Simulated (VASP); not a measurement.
Wanted: the native input for a VASP 6.6.1 run.

```yaml
Task: single point
Functional: PBE
Potentials_or_basis: VASP PAW PBE potentials, release 64 (La, Sn_d, O)
Cutoff: 600 eV
k_mesh: 4 × 4 × 3
Occupations: gaussian, width 0.15 eV
Spin: no spin polarisation
Dipole_correction: no
Further_INCAR_settings: ALGO = Normal; EDIFF = 1e-06; NBANDS = 29
```

The structure of La2SnO lies in POSCAR:

```
La2SnO
1.0
    4.2869880403      0.0000000000      0.0000000000
    0.0000000000      4.2869880403      0.0000000000
    0.0000000000      0.0000000000      6.0681526172
La Sn O
2 1 1
Direct
    0.0000000000      0.0000000000      0.5000000000
    0.5000000000      0.5000000000      0.0000000000
    0.5000000000      0.5000000000      0.5000000000
    0.0000000000      0.0000000000      0.0000000000
```

The cell was generated, and may not be a known phase.

These files were run (other wordings do the same):

INCAR

```
PREC = Accurate
ENCUT = 600
EDIFF = 1E-6
ISMEAR = 0
SIGMA = 0.15
LREAL = False
LASPH = True
NELM = 200
ALGO = Normal
ISIF = 2
LWAVE = False
LCHARG = False
GGA = PE
NBANDS = 29
GGA_COMPAT = False
LMAXMIX = 6
```

KPOINTS

```
Automatic mesh
0
Gamma
  4 4 3
```

Potentials or basis: VASP PAW PBE potentials, release 64 (La, Sn_d, O).

The run is started by

```bash
$ cat potpaw_PBE.64/La/POTCAR potpaw_PBE.64/Sn_d/POTCAR potpaw_PBE.64/O/POTCAR > POTCAR
$ mpirun -np 1 vasp_std > vasp.out
```

Results of the run:

```json
{"Pressure": "0.3 GPa", "Band gap on the k mesh": "zero (bands 21 and 22 overlap by 0.83 eV)"}
```

Caveat: the k points lie up to 0.37 Å⁻¹ apart, too coarse for converged energies and pressures of a metal; spin-orbit coupling is left out, which moves the levels of the heavy elements.

Wall time 46 s on 1 thread of Intel Xeon 8481C, with other jobs on the host, peak memory 0.27 GiB.
